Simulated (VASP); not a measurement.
Write the native input for VASP 6.6.1 that does the following.

```yaml
Task: single point
Functional: PBE
Potentials_or_basis: VASP PAW PBE potentials, release 64 (Br, Li_sv)
Cutoff: 750 eV
k_mesh: 8 × 8 × 8
Occupations: fermi-dirac, width 0.05 eV
Spin: no spin polarisation
Dipole_correction: no
Further_INCAR_settings: ALGO = Normal; EDIFF = 1e-06; NBANDS = 12
```

The structure of LiBr lies in POSCAR:

```
LiBr
1.0
    0.0000000000      2.7134744969      2.7134744969
    2.7134744969      0.0000000000      2.7134744969
    2.7134744969      2.7134744969      0.0000000000
Br Li
1 1
Direct
    0.5000000000      0.5000000000      0.5000000000
    0.0000000000      0.0000000000      0.0000000000
```

These files were run (other wordings do the same):

INCAR

```
SYSTEM = LiBr
ALGO = Normal
EDIFF = 1E-6
ENCUT = 750
GGA = PE
GGA_COMPAT = .FALSE.
ISIF = 2
ISMEAR = -1
LASPH = .TRUE.
LCHARG = .FALSE.
LREAL = .FALSE.
LWAVE = .FALSE.
NBANDS = 12
NELM = 120
PREC = Accurate
SIGMA = 0.05
```

KPOINTS

```
k-points
0
G
  8 8 8
  0 0 0
```

Potentials or basis: VASP PAW PBE potentials, release 64 (Br, Li_sv).

The run is started by

```sh
$ cat potpaw_PBE.64/Br/POTCAR potpaw_PBE.64/Li_sv/POTCAR > POTCAR
$ mpirun -np 1 vasp_std > vasp.out
```

It gave:

| Quantity | Value |
| --- | --- |
| Pressure | 1.3 GPa |
| Band gap on the k mesh | 5.13 eV |

Run time: 30 s on 1 thread of AMD EPYC 7R13, on a shared host, peak memory 0.18 GiB.
